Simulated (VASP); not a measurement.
Write the native input for VASP 6.6.1 that does the following.

* Task: relaxation of cell and atoms
* Functional: PBEsol
* Potentials or basis: VASP PAW PBE potentials, release 64 (Na_pv)
* Cutoff: 600 eV
* k mesh: 4 × 4 × 4
* Occupations: methfessel-paxton, width 0.1 eV
* Spin: no spin polarisation
* Dipole correction: no
* Further INCAR settings: ALGO = Normal; EDIFF = 1e-06; IBRION = 2; EDIFFG = -0.02; NSW = 60; ISIF = 3

The structure of Na lies in POSCAR:

```
Na
1.0
    5.2590848345      0.0000000000      0.0000000000
    0.0000000000      5.2590848345      0.0000000000
    0.0000000000      0.0000000000      5.2590848345
Na
4
Direct
    0.0000000000      0.0000000000      0.0000000000
    0.0000000000      0.5000000000      0.5000000000
    0.5000000000      0.0000000000      0.5000000000
    0.5000000000      0.5000000000      0.0000000000
```

This isn't the form of Na at room conditions, which is bcc.

The input as run:

INCAR

```
SYSTEM = Na
PREC = Accurate
ENCUT = 600
EDIFF = 1E-6
ISMEAR = 1
SIGMA = 0.1
LREAL = .False.
LASPH = .True.
NELM = 80
ALGO = Normal
ISIF = 3
LWAVE = .False.
LCHARG = .False.
GGA = PS
IBRION = 2
NSW = 60
EDIFFG = -0.02
```

KPOINTS

```
regular mesh
0
Gamma
  4 4 4
  0 0 0
```

Potentials or basis: VASP PAW PBE potentials, release 64 (Na_pv).

The run is started by

```bash
$ cat potpaw_PBE.64/Na_pv/POTCAR > POTCAR
$ mpirun -np 1 vasp_std > vasp.out
```

Results of the run:

```json
{"Pressure after relaxing": "0.0 GPa", "Band gap on the k mesh": "zero (bands 14 and 15 overlap by 2.36 eV)"}
```

Caveat: the relaxation stopped at its first step, so nothing moved; the PAW data sets were made with another functional, which shifts forces and pressure a little.

Run time: 26 s on 1 thread of Intel(R) Xeon(R) 6975P-C (Granite Rapids) (shared host), peak memory 0.24 GiB.
